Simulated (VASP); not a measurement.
YN:

```
Y N
1.0
     0.00000    2.64799    2.64799
     2.64799    0.00000    2.64799
     2.64799    2.64799    0.00000
Y N
1 1
Cartesian
  0.0000 0.0500 0.0000
  3.9720 3.9720 3.9720
```

Base run:

| Property | Result |
| --- | --- |
| Program | VASP 6.6.1 |
| Functional | PBE |
| Potentials or basis | VASP PAW PBE potentials, release 64 (Y_sv, N) |
| Cutoff | 600 eV |
| k mesh | 6 × 6 × 6 |
| Occupations | gaussian, width 0.1 eV |
| Spin | no spin polarisation |

Its results: band gap on the k mesh 2.02 eV (least direct gap 2.23 eV); pressure -1.2 GPa; largest force 0.390 eV/Å.

**Question.** The run is repeated on the same cell with these changes: k mesh from 6 × 6 × 6 to 5 × 5 × 5; occupations from gaussian, width 0.1 eV to methfessel-paxton, width 0.0680285 eV. What comes out?

**Answer.** Band gap on the k mesh 2.20 eV (least direct gap 2.44 eV); pressure -1.2 GPa; largest force 0.383 eV/Å.

Caveats: an odd mesh through Γ misses points on the zone boundary, where band edges can lie (at least some runs).

Time and hardware: of two timed runs behind this (PBE single point; inputs of 2 atoms), the shorter took 33 s of wall time and the longer 41 s, on one MPI rank of AMD EPYC 7R43 (Zen 3). Launch command: `mpirun -np 1 vasp_std > vasp.out`. The hosts were shared with other jobs, which can slow a run.
